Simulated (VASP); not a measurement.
The system is NaCl.

```xyz
2
Lattice="0.0000 2.7941 2.7941 2.7941 0.0000 2.7941 2.7941 2.7941 0.0000" Properties=species:S:1:pos:R:3 pbc="T T T"
Na    0.0000    0.0000    0.0000
Cl    2.7941    2.7941    2.7941
```

- Program: VASP 6.6.1
- Task: relaxation of cell and atoms
- Functional: LDA
- Potentials or basis: VASP PAW LDA potentials, release 64 (Na_pv, Cl)
- Cutoff: 500 eV
- k mesh: 8 × 8 × 8
- Occupations: gaussian, width 0.02 eV
- Spin: no spin polarisation

At the start: pressure -1.9 GPa; volume 21.81 Å³/atom.

Q: Where does the relaxation end?

A: Over 4 steps the energy falls by 8.9 meV/atom and the volume is 20.39 Å³/atom (-6.5 %); space group Fm-3m (No. 225, to 0.1 Å) before and after.

The path:
```csv
step,energy change (eV),largest force (eV/Å),pressure (GPa),volume (Å³)
1,0.0000,0.0000,-1.88,43.63
2,-0.0141,0.0000,-0.92,42.03
3,-0.0178,0.0000,-0.06,40.86
4,-0.0178,0.0000,0.00,40.78
```

Final structure:
```
CELL_PARAMETERS angstrom
0.00000 2.73201 2.73201
2.73201 0.00000 2.73201
2.73201 2.73201 0.00000
ATOMIC_POSITIONS crystal
Na 0.00000 0.00000 0.00000
Cl 0.50000 0.50000 0.50000
```

Run time: the LDA cell relaxation behind this (2 atoms in its input) needed 21 s on one MPI rank of Intel Xeon 8481C. The command was `mpirun -np 1 vasp_std > vasp.out`. The host was shared, so the time is rough.
